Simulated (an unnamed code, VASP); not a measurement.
# One calculation of CdS, two programs

```xyz
2
Lattice="0.0000 3.0720 2.6112 3.0720 0.0000 2.6112 3.0720 3.0720 0.0000" Properties=species:S:1:pos:R:3 pbc="T T T"
Cd    0.0000    0.0000    0.0000
S     4.6080    4.6080    3.9168
```

Alike in both runs: task single point; functional r2SCAN; k mesh 10 × 10 × 10; occupations gaussian, width 0.05 eV; no spin polarisation.

|  | VASP | unnamed code |
| --- | --- | --- |
| version | VASP 6.6.1 | unnamed code |
| potentials or method | VASP PAW PBE potentials, release 64 (Cd, S) | scalar-relativistic, plane waves, PAW |
| plane-wave cutoff (eV) | 520 | 500 |
| valence electrons in the cell | 18 | 26 |

```csv
,VASP,unnamed code,unnamed code less VASP
gap on the k mesh at the Fermi level (eV),1.36,1.36,0.000
least direct gap on the mesh (eV),1.36,1.36,0.000
pressure (GPa),1.4,1.1,-0.35
"traceless stress, the component that is largest in VASP (GPa)",1.12,1.16,+0.037
```

VASP's potentials were made for PBE, not for r2SCAN. The functional is the same, so the differences come from potentials, cutoffs and numerics. VASP's potentials hold 18 valence electrons a cell and the unnamed code's 26, so a difference there can come from the potentials and not from the codes.

Run times:

- unnamed code: 18 s of wall time on 1 thread of an Arm Neoverse V1, started by `dft run input.yaml --threads 1 --pin off --max-ram 2560MiB --backend cpu --events-out ev --progress --plain --runs-dir out`.

Each time is that of a single run on a host shared with other jobs, which can slow it. A run may also have computed things that aren't shown. The unnamed code was a development build. These times show the scale of the cost.
